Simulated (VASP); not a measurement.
**LiMg2Sn2: single point with PBE**

The system is LiMg2Sn2.

```
CELL_PARAMETERS angstrom
4.77854 0.00000 0.00000
-2.38927 4.13834 0.00000
0.00000 0.00000 6.36163
ATOMIC_POSITIONS crystal
Mg 0.33333 0.66667 0.65235
Mg 0.66667 0.33333 0.34765
Sn 0.33333 0.66667 0.18033
Sn 0.66667 0.33333 0.81967
Li 0.00000 0.00000 0.00000
```

```yaml
Program: VASP 6.6.1
Task: single point
Functional: PBE
Potentials_or_basis: VASP PAW PBE potentials, release 64 (Mg, Sn_d, Li_sv)
Cutoff: 520 eV
k_mesh: 8 × 8 × 5
Occupations: fermi-dirac, width 0.1 eV
Spin: no spin polarisation
Dipole_correction: no
Further_INCAR_settings: ALGO = Normal; EDIFF = 1e-07; NBANDS = 26
```

```json
{
  "Largest force": "0.007 eV/Å",
  "Band gap on the k mesh": "zero (an odd number of electrons rules out a gap without spin polarisation)"
}
```

Forces in eV/Å, atoms in the order of the input:
```
Mg   0.000  0.000  0.000
Mg   0.000  0.000  0.000
Sn   0.000  0.000  0.007
Sn   0.000  0.000 -0.007
Li   0.000  0.000  0.000
```

Levels at points of the mesh, in eV from the Fermi level:
```csv
k point,band 14,band 15,band 16,band 17,band 18,band 19,band 20,band 21
"(0.00, 0.00, 0.00)",-3.71,-0.65,-0.65,0.28,0.67,0.67,2.78,3.10
"(0.50, 0.00, 0.00)",-3.35,-2.58,-2.05,-1.97,-1.02,0.86,0.98,3.05
```

Wall time 43 s on 1 thread of Intel(R) Xeon(R) 6975P-C (Granite Rapids), on a shared host, peak memory 0.31 GiB.

Caveat: spin-orbit coupling is left out, which moves the levels of the heavy elements.
